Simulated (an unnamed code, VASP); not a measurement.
# Two plane-wave programs on K3Pb

```
K Pb
1.0
     0.00000    4.36215    4.36215
     4.36215    0.00000    4.36215
     4.36215    4.36215    0.00000
K Pb
3 1
Direct
  0.25000 0.25000 0.25000
  0.50000 0.50000 0.50000
  0.75000 0.75000 0.75000
  0.00000 0.00000 0.00000
```

Alike in both runs: task relaxation of cell and atoms; functional PBE; k mesh 4 × 4 × 4; occupations gaussian, width 0.1 eV; no spin polarisation.

```csv
,VASP,unnamed code
version,VASP 6.6.1,unnamed code
potentials or method,"VASP PAW PBE potentials, release 64 (K_sv, Pb_d)","scalar-relativistic, plane waves, PAW"
plane-wave cutoff (eV),600,420
valence electrons in the cell,41,41
```

The unnamed code gave:

| Quantity | Value |
| --- | --- |
| gap on the k mesh at the Fermi level, each at its own relaxed structure (eV) | none |
| relaxed volume (Å³/atom) | 46.22 |
| relaxed length of the cell vector where the two differ most in proportion (Å) | 6.394 |

Q: Which values does VASP return?

A: gap on the k mesh at the Fermi level, each at its own relaxed structure (eV): none; relaxed volume (Å³/atom): 46.98; relaxed length of the cell vector where the two differ most in proportion (Å): 6.429.

A gap of «none» marks a metal or a gap that the smearing closes.

Neither program's run includes spin-orbit coupling.

Time and hardware:

|  | VASP | unnamed code |
| --- | --- | --- |
| wall time | not given | 4.3 s |
| run on | 1 core | 1 thread |
| processor | virtual AMD Turin | AMD EPYC 9R45 (Zen 5) |
| launch command | `mpirun -np 1 vasp_std > vasp.out` | `dft run input.yaml --threads 1 --pin off --max-ram 2048MiB --backend cpu --events-out ev --progress --plain --runs-dir out` |

Each time is that of a single run on a host shared with other jobs, which can slow it. The unnamed code's time covers its whole relaxation, of 4 steps. The unnamed code was a development build. These times show the scale of the cost.
